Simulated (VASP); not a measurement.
The system is Si4Cl.

```
Si Cl
1.0
    -2.23486    2.23486    4.30282
     2.23486   -2.23486    4.30282
     2.23486    2.23486   -4.30282
Si Cl
4 1
Cartesian
  2.2349 0.0000 3.3530
  2.2349 0.0000 0.9498
  0.0000 2.2349 0.9498
  0.0000 2.2349 3.3530
  0.0000 0.0000 4.3028
```

The cell was generated, and may not be a known phase.

| Quantity | Value |
| --- | --- |
| Program | VASP 6.6.1 |
| Task | relaxation of cell and atoms |
| Functional | PBE |
| Potentials or basis | VASP PAW PBE potentials, release 64 (Si, Cl) |
| Cutoff | 500 eV |
| k mesh | 5 × 5 × 5 |
| Occupations | gaussian, width 0.2 eV |
| Spin | no spin polarisation |

At the start: pressure 32.5 GPa; volume 17.19 Å³/atom.

Question: Where does the relaxation end?

Answer: Over 13 steps the energy falls by 892.2 meV/atom and the volume is 21.94 Å³/atom (+27.6 %); space group I4/mmm (No. 139, to 0.1 Å) before and after.

The path:
```
step  energy change (eV)  largest force (eV/Å)  pressure (GPa)  volume (Å³)
   1              0.0000               10.1800           32.46        85.96
   2             -1.7174                6.4657            5.81       134.13
   3             -2.3155                5.1763            4.59       128.57
   4             -2.6755                4.4202            3.90       124.57
   5             -3.8738                2.5287            4.93       104.46
   6             -4.0336                1.1588            8.96        95.01
   7             -4.0405                2.0199            6.72        99.25
   8             -4.0593                1.8219            7.28        98.03
   9             -4.3408                0.1158           -1.96       111.16
  10             -4.4047                0.2218            0.28       106.36
  11             -4.4289                0.1553            0.32       106.85
  12             -4.4562                0.0780            0.63       107.99
  13             -4.4608                0.0476            0.09       109.71
```

Final structure:
```cif
data_structure
_symmetry_space_group_name_H-M 'P 1'
_symmetry_Int_Tables_number 1
_cell_length_a 5.9060
_cell_length_b 5.9060
_cell_length_c 5.9060
_cell_angle_alpha 132.547
_cell_angle_beta 132.547
_cell_angle_gamma 69.367
_cell_volume 109.71
loop_
_atom_site_label
_atom_site_type_symbol
_atom_site_fract_x
_atom_site_fract_y
_atom_site_fract_z
_atom_site_occupancy
Si1 Si 0.37156 0.87157 0.50000 1
Si2 Si 0.12843 0.62844 0.50000 1
Si3 Si 0.62844 0.12843 0.50000 1
Si4 Si 0.87157 0.37156 0.50000 1
Cl1 Cl 0.50000 0.50000 0.00000 1
```

Caveat: the volume moved by over 15 % at a fixed basis, so the end points are rough; an odd number of electrons without spin polarisation forces a metal; a magnetic or distorted state may lie lower; the relaxation stopped at a loose force limit of 0.08 eV/Å, so its end isn't a converged minimum.

Time and hardware: the PBE cell relaxation behind this (5 atoms in its input) took 5.7 min of wall time on one MPI rank of Intel Xeon (Emerald Rapids). Launch command: `mpirun -np 1 vasp_std > vasp.out`. The host was shared with other jobs.
